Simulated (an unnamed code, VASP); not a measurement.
One calculation of P, two programs

```
CELL_PARAMETERS angstrom
1.64774 -5.46504 0.00000
1.64774 5.46504 0.00000
0.00000 0.00000 4.54364
ATOMIC_POSITIONS crystal
P 0.90414 0.09586 0.58882
P 0.09586 0.90414 0.41118
P 0.59586 0.40414 0.08882
P 0.40414 0.59586 0.91118
```

Alike in both runs: task relaxation of cell and atoms; functional revPBE; k mesh 8 × 8 × 6; occupations fermi-dirac, width 0.05 eV; no spin polarisation.

|  | VASP | unnamed code |
| --- | --- | --- |
| version | VASP 6.6.1 | unnamed code |
| potentials or method | VASP PAW PBE potentials, release 64 (P) | unnamed-code PAW |
| plane-wave cutoff (eV) | 600 | 420 |
| valence electrons in the cell | 20 | 20 |

|  | VASP | unnamed code | unnamed code less VASP |
| --- | --- | --- | --- |
| relaxed volume (Å³/atom) | 29.48 | 30.23 | +0.751 |
| relaxed length of the cell vector where the two differ most in proportion (Å) | 7.726 | 7.889 | +0.1638 |

VASP's potentials were made for PBE, not for revPBE.

Noted on VASP's run: the volume moved by over 15 %. Noted on the unnamed code's run: the volume moved by over 15 %; the plane-wave basis is chosen anew once the cell has moved, so the energies of steps on either side of that aren't comparable.

How long it took:

- unnamed code: 140 s of wall time on 2 threads of an Intel Xeon at 2.5 GHz (Skylake/Cascade Lake), started by `dft run input.yaml --threads 2 --pin off --max-ram 5632MiB --backend cpu --events-out ev --progress --plain --runs-dir out`.

Each time is that of a single run on a host shared with other jobs, which can slow it. The unnamed code's time covers its whole relaxation, of 22 steps. The unnamed code was a development build. These times show the scale of the cost.
